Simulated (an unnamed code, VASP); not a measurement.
## GaP in VASP and in the unnamed code

```
Ga P
1.0
     0.00000    2.69571    2.69571
     2.69571    0.00000    2.69571
     2.69571    2.69571    0.00000
Ga P
1 1
Direct
  0.00000 0.00000 0.00000
  0.75000 0.75000 0.75000
```

Alike in both runs: functional LDA; k mesh 8 × 8 × 8; occupations gaussian, width 0.02 eV; no spin polarisation.

The unnamed code relaxed the structure, and its values are those at the end. VASP's run is a single point on that final structure, the one shown.

```csv
,VASP,unnamed code
version,VASP 6.6.1,unnamed code
potentials or method,"VASP PAW LDA potentials, release 64 (Ga_d, P), cutoff 500 eV","scalar-relativistic, plane waves, PAW"
valence electrons in the cell,18,18
```

VASP gave:

* gap on the k mesh at the Fermi level (eV): 1.43
* least direct gap on the mesh (eV): 1.91
* pressure (GPa): 0.1

Problem. Estimate the unnamed code's values.

Solution. gap on the k mesh at the Fermi level (eV): 1.43; least direct gap on the mesh (eV): 1.88; pressure (GPa): 0.0.

LDA's correlation is that of Perdew and Zunger in VASP and of Perdew and Wang (1992) in the unnamed code.

How long it took:

|  | VASP | unnamed code |
| --- | --- | --- |
| wall time | not given | 6.7 s |
| run on | 1 core | 2 threads |
| processor | Intel Xeon 6975P-C | Intel Xeon at 2.3 GHz |
| launch command | `mpirun -np 1 vasp_std > vasp.out` | `dft run input.yaml --threads 2 --pin off --max-ram 6144MiB --backend cpu --events-out ev --progress --plain --runs-dir out` |

Each run was timed once on a shared host, so it is rough. The unnamed code's time covers its whole relaxation, of 5 steps. The unnamed code was a development build. These times show the scale of the cost.
